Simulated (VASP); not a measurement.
V:

```
CELL_PARAMETERS angstrom
-1.49887 1.49887 1.49887
1.49887 -1.49887 1.49887
1.49887 1.49887 -1.49887
ATOMIC_POSITIONS crystal
V 0.00000 0.00000 0.00000
```

Base run:

- Program: VASP 6.6.1
- Functional: PBE
- Potentials or basis: VASP PAW PBE potentials, release 64 (V_sv)
- Cutoff: 520 eV
- k mesh: 16 × 16 × 16
- Occupations: fermi-dirac, width 0.28 eV
- Spin: collinear spin, ferromagnetic start
- Starting moments: [1.5] μB

Its results: pressure 2.5 GPa; net moment 0.00 μB per cell.

Q: The run is repeated on the same cell with these changes: occupations from fermi-dirac, width 0.28 eV to tetrahedron. What comes out?

A: Pressure 0.0 GPa; net moment 0.00 μB per cell.

Caveats: tetrahedron occupations give inexact forces and stress in metals (some runs).

Of two timed runs behind this (PBE single point), the shorter needed 32 s of wall time and the longer 42 s, on one MPI rank of AMD EPYC 9R45 (Zen 5). Launch command: `mpirun -np 1 vasp_std > vasp.out`. The hosts were shared, so the times are rough.
